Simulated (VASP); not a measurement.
# Rh (P6_3/mmc) in VASP: notebook

The runs below take Rh through single point, with r2SCAN.

Program: VASP 6.6.1. These are calculated values, not measurements. Logs are shortened: lines on timing, memory, paths and dates and some standing lists are left out, and cuts for length are marked.

## Step 1: The cell of the first run

The structure is hexagonal, space group P6_3/mmc (No. 194). Conventional cell: a = 2.772 Å, b = 2.772 Å, c = 4.362 Å, α = 90.00°, β = 90.00°, γ = 120.00°. Within 3.6 Å of Rh (site symmetry -6m2) lie 12 Rh at 2.71 to 2.77 Å.

This isn't the form of Rh at room conditions, which is fcc.

## Step 2: Single point, r2SCAN (strain +0.015 along x and y, -0.015 along z)

POSCAR reads:

```
Rh
1.0
    2.7719437279      0.0000000000      0.0000000000
   -1.3859718639      2.4005736862      0.0000000000
    0.0000000000      0.0000000000      4.3620616650
Rh
2
Direct
    0.6666666667      0.3333333333      0.7500000000
    0.3333333333      0.6666666667      0.2500000000
```

INCAR.step1 reads:

```
  ALGO = Normal
  EDIFF = 1E-4
  ENCUT = 520
  GGA = PE
  ISMEAR = 0
  LASPH = True
  LCHARG = False
  LREAL = False
  LWAVE = True
  NBANDS = 22
  NELM = 80
  PREC = Accurate
  SIGMA = 0.15
```

INCAR.step2 reads:

```
  ALGO = Normal
  EDIFF = 1E-6
  ENCUT = 520
  ISIF = 2
  ISMEAR = 0
  ISTART = 1
  LASPH = True
  LCHARG = False
  LMIXTAU = True
  LREAL = False
  LWAVE = False
  METAGGA = R2SCAN
  NBANDS = 22
  NELM = 80
  PREC = Accurate
  SIGMA = 0.15
```

KPOINTS reads:

```
k-points
0
Gamma
  18 18 12
```

Potentials or basis: VASP PAW PBE potentials, release 64 (Rh_pv).

Command:

```console
> cat potpaw_PBE.64/Rh_pv/POTCAR > POTCAR
> cp INCAR.step1 INCAR
> mpirun -np 1 vasp_std > vasp.out
> cp INCAR.step2 INCAR
> mpirun -np 1 vasp_std > vasp.out
```

OUTCAR:

```text
EDIFF = 1E-6
   ENCUT = 520
   ISIF = 2
   ISMEAR = 0
   ISTART = 1
   LASPH = True
   LREAL = False
   METAGGA = R2SCAN
   NELM = 80
   PREC = Accurate

 ion  position               nearest neighbor table
   1  0.667  0.333  0.750-   2 2.71   2 2.71   2 2.71   2 2.71   2 2.71   2 2.71
   2  0.333  0.667  0.250-   1 2.71   1 2.71   1 2.71   1 2.71   1 2.71   1 2.71

  LATTYP: Found a hexagonal cell.
 ALAT       =     2.7719437279
 C/A-ratio  =     1.5736472646

  Lattice vectors:

 A1 = (   2.7719437279,   0.0000000000,   0.0000000000)
 A2 = (  -1.3859718639,   2.4005736862,   0.0000000000)
 A3 = (   0.0000000000,   0.0000000000,   4.3620616650)

Analysis of symmetry for initial positions (statically):
=====================================================================
 Subroutine PRICEL returns:
 Original cell was already a primitive cell.

 Routine SETGRP: Setting up the symmetry group for a
 hexagonal supercell.

 Subroutine GETGRP returns: Found 24 space group operations
 (whereof 12 operations were pure point group operations)
 out of a pool of 24 trial point group operations.

The static configuration has the point symmetry D_3d.
 The point group associated with its full space group is D_6h.

Analysis of symmetry for dynamics (positions and initial velocities):
=====================================================================
 Subroutine PRICEL returns:
 Original cell was already a primitive cell.

 Routine SETGRP: Setting up the symmetry group for a
 hexagonal supercell.

 Subroutine GETGRP returns: Found 24 space group operations
 (whereof 12 operations were pure point group operations)
 out of a pool of 24 trial point group operations.

The dynamic configuration has the point symmetry D_3d.
 The point group associated with its full space group is D_6h.

 Subroutine INISYM returns: Found 24 space group operations
 (whereof 12 operations are pure point group operations),
 and found     1 'primitive' translations

----------------------------------------------------------------------------------------

                                     Primitive cell

  volume of cell :      29.0263

  direct lattice vectors                    reciprocal lattice vectors
     2.771943728  0.000000000  0.000000000     0.360757684  0.208283546  0.000000000
    -1.385971864  2.400573686  0.000000000     0.000000000  0.416567092  0.000000000
     0.000000000  0.000000000  4.362061665     0.000000000  0.000000000  0.229249396

[... 81 lines left out ...]
   ENCUT  =  520.0 eV  38.22 Ry    6.18 a.u.   5.15  5.15  8.11*2*pi/ulx,y,z
   NELM   =     80;   NELMIN=  2; NELMDL=  0     # of ELM steps
   EDIFF  = 0.1E-05   stopping-criterion for ELM
   LREAL  =      F    real-space projection
   EDIFFG = 0.1E-04   stopping-criterion for IOM
   NSW    =      0    number of steps for IOM
   IBRION =     -1    ionic relax: 0-MD 1-quasi-New 2-CG
   NFREE  =      0    steps in history (QN), initial steepest desc. (CG)
   ISIF   =      2    stress and relaxation
   ISYM   =      2    0-nonsym 1-usesym 2-fastsym
   POTIM  = 0.5000    time-step for ionic-motion
   TEBEG  =    0.0;   TEEND  =   0.0 temperature during run
   PSTRESS=    0.0 pullay stress
   NELECT =      30.0000    total number of electrons
   NUPDOWN=      -1.0000    fix difference up-down
   EMIN   =  10.00;   EMAX   =-10.00  energy-range for DOS
   EFERMI =   0.00;   METHOD = LEGACY
   ISMEAR =     0;   SIGMA  =   0.15  broadening in eV -4-tet -1-fermi 0-gaus
   EFERMI_NEDOS =   21; number of points for ismear=-14 and -15
   IALGO  =     38    algorithm
   IMIX   =      4    mixing-type and parameters
     AMIX     =   0.40;   BMIX     =  1.00
     AMIX_MAG =   1.60;   BMIX_MAG =  1.00
  volume/ion in A,a.u.               =      14.51        97.94
  Fermi-wavevector in a.u.,A,eV,Ry     =   1.655204  3.127882 37.275880  2.739700
  Thomas-Fermi vector in A             =   2.743340
   LORBIT       =      0    0 simple, 1 ext, 2 COOP (PROOUT), +10 PAW based schemes
   METAGGA = R2SCAN    functional components
   LHFCALC =     F    Hartree Fock is set to
   AEXX    =    0.0000 exact exchange contribution
   IVDW    =     0    specifies the selected vdW correction
   LEPSILON=     F    determine dielectric tensor
   LRPA    =     F    only Hartree local field effects (RPA)
 non-spin polarized calculation
 Gauss-broadening in eV      SIGMA  =   0.15
  energy-cutoff  :      520.00
  volume of cell :       29.03
 maximum number of plane-waves:       796
 NGX is ok and might be reduce to    24

 number of electron      30.0000015 magnetization

 Free energy of the ion-electron system (eV)
  ---------------------------------------------------
  ext. energy  EPLUGINS =         0.00000000
  ---------------------------------------------------
  free energy    TOTEN  =       -48.14272228 eV

  energy without entropy =      -48.10355634  energy(sigma->0) =      -48.12313931

 E-fermi :  10.8764     XC(G=0): -14.8027

 val. band max:       10.8680033423   @ k =   0.1111   0.0000   0.3333
 cond. band min:      10.8873423948   @ k =   0.1111   0.0556   0.3333
 fundamental gap:      0.0193390525
 Fermi energy:        10.8764271713

 k-point     1 :       0.0000    0.0000    0.0000
  band No.  band energies     occupation
      1     -37.6250      2.00000
      2     -37.0096      2.00000
      3     -37.0096      2.00000
      4     -36.9109      2.00000
      5     -36.8973      2.00000
      6     -36.8973      2.00000
[... 589 lines left out ...]
     21      22.7585      0.00000
     22      26.1213      0.00000

 [... further k-points ...]

------------------------ aborting loop because EDIFF is reached ----------------------------------------

  FORCE on cell =-STRESS in cart. coord.  units (eV):
  Direction    XX          YY          ZZ          XY          YZ          ZX
  --------------------------------------------------------------------------------------
  -------------------------------------------------------------------------------------
  Total       -2.3904081     -2.3904081     -1.5411242     -0.0000000      0.0000000      0.0000000
  in kB     -131.9445283   -131.9445283    -85.0661897     -0.0000000      0.0000000      0.0000000
  external PRESSURE =    -116.3184154 kB  Pullay stress =       0.0000000 kB

 VOLUME and BASIS-vectors are now :
 -----------------------------------------------------------------------------
  energy-cutoff  :      520.00
  volume of cell :       29.03
      direct lattice vectors                 reciprocal lattice vectors
     2.771943728  0.000000000  0.000000000     0.360757684  0.208283546  0.000000000
    -1.385971864  2.400573686  0.000000000     0.000000000  0.416567092  0.000000000
     0.000000000  0.000000000  4.362061665     0.000000000  0.000000000  0.229249396

 POSITION                                       TOTAL-FORCE (eV/Angst)
 -----------------------------------------------------------------------------------
      1.38597      0.80019      3.27155        -0.000000      0.000000      0.000000
     -0.00000      1.60038      1.09052         0.000000     -0.000000      0.000000
 -----------------------------------------------------------------------------------
    total drift:                               -0.000000      0.000000     -0.000000

  FREE ENERGIE OF THE ION-ELECTRON SYSTEM (eV)
  ---------------------------------------------------
  free  energy   TOTEN  =       -48.1427222849 eV

  energy  without entropy=      -48.1035563444  energy(sigma->0) =      -48.12313931
```

OSZICAR.step1:

```text
N       E                     dE             d eps       ncg     rms          rms(c)
DAV:   1     0.325160654381E+03    0.32516E+03   -0.19097E+04 11436   0.157E+03
DAV:   2    -0.838386376989E+01   -0.33354E+03   -0.32193E+03 11858   0.469E+02
DAV:   3    -0.153679664993E+02   -0.69841E+01   -0.69402E+01 13358   0.767E+01
DAV:   4    -0.154148136479E+02   -0.46847E-01   -0.46842E-01 12748   0.634E+00
DAV:   5    -0.154155561169E+02   -0.74247E-03   -0.74246E-03 13504   0.828E-01    0.127E+01
DAV:   6    -0.144675753712E+02    0.94798E+00   -0.23001E+00 12584   0.160E+01    0.428E+00
DAV:   7    -0.144424965184E+02    0.25079E-01   -0.35931E-02 13010   0.164E+00    0.209E+00
DAV:   8    -0.144371318731E+02    0.53646E-02   -0.70369E-03 12106   0.943E-01    0.295E-01
DAV:   9    -0.144368255998E+02    0.30627E-03   -0.28403E-04 11736   0.199E-01    0.268E-02
DAV:  10    -0.144368378738E+02   -0.12274E-04   -0.10699E-05  6478   0.318E-02
   1 F= -.14436838E+02 E0= -.14416574E+02  d E =-.405268E-01
```

Wall time 4.4 min (1 thread of Intel Xeon Platinum 8124M at 3.00GHz (Skylake/Cascade Lake), shared host); peak memory 0.25 GiB.

Results:

- Free energy: -48.1427 eV
- Pressure: -11.6 GPa
- Band gap on the k mesh: zero (bands 15 and 16 overlap by 2.24 eV)

Stress tensor (GPa, compression positive):
```
-13.19   0.00   0.00
  0.00 -13.19   0.00
  0.00   0.00  -8.51
```

Caveat: the cell differs from its parent crystal (strain +0.015 along x and y, -0.015 along z); the cell stands under tension; the PAW data sets were made with another functional, which shifts forces and pressure a little.

## Step 3: Single point, r2SCAN (strain +0.030 along x and y, -0.030 along z)

POSCAR reads:

```
Rh
1.0
    2.8129084135      0.0000000000      0.0000000000
   -1.4064542067      2.4360501446      0.0000000000
    0.0000000000      0.0000000000      4.2956343300
Rh
2
Direct
    0.6666666667      0.3333333333      0.7500000000
    0.3333333333      0.6666666667      0.2500000000
```

INCAR.step1 reads:

```
PREC = Accurate ; ENCUT = 520
ISMEAR = 0 ; SIGMA = 0.15
LREAL = F ; LASPH = T
NELM = 100 ; NBANDS = 22
GGA = PE ; ALGO = Normal
EDIFF = 1E-4 ; LWAVE = T
LCHARG = F
```

INCAR.step2 reads:

```
PREC = Accurate ; ENCUT = 520
EDIFF = 1E-6 ; ISMEAR = 0
SIGMA = 0.15 ; LREAL = F
LASPH = T ; NELM = 100
ALGO = Normal ; ISIF = 2
LWAVE = F ; LCHARG = F
METAGGA = R2SCAN ; LMIXTAU = T
NBANDS = 22 ; ISTART = 1
```

KPOINTS reads:

```
Automatic mesh
0
Gamma
  18 18 12
```

Potentials or basis: VASP PAW PBE potentials, release 64 (Rh_pv).

Command:

```console
> cat potpaw_PBE.64/Rh_pv/POTCAR > POTCAR
> cp INCAR.step1 INCAR
> mpirun -np 1 vasp_std > vasp.out
> cp INCAR.step2 INCAR
> mpirun -np 1 vasp_std > vasp.out
```

Wall time 4.4 min (1 thread of Intel Xeon Platinum 8124M at 3.00GHz (Skylake/Cascade Lake), shared host); peak memory 0.26 GiB.

It converged, with:

```
Free energy            : -48.0834 eV
Pressure               : -13.8 GPa
Band gap on the k mesh : zero (bands 15 and 16 overlap by 2.03 eV)
```

Stress tensor (GPa, compression positive):
```
-17.06   0.00   0.00
  0.00 -17.06   0.00
  0.00   0.00  -7.21
```

Levels at points of the mesh, in eV from the Fermi level:
```
           k point  band 13  band 14  band 15  band 16  band 17  band 18
(0.00, 0.00, 0.00)    -2.28    -2.18    -2.18     0.11     0.11     1.55
(0.50, 0.00, 0.00)    -1.87     0.10     0.49     0.73     2.82     4.82
(0.00, 0.00, 0.50)    -2.79    -2.79    -0.40    -0.40    -0.40    -0.40
(0.50, 0.00, 0.50)    -0.30    -0.30     0.35     0.35     2.70     2.70
```

Caveat: the cell differs from its parent crystal (strain +0.030 along x and y, -0.030 along z); the stress differs along the axes, from -17 to -7 GPa; the PAW data sets were made with another functional, which shifts forces and pressure a little.
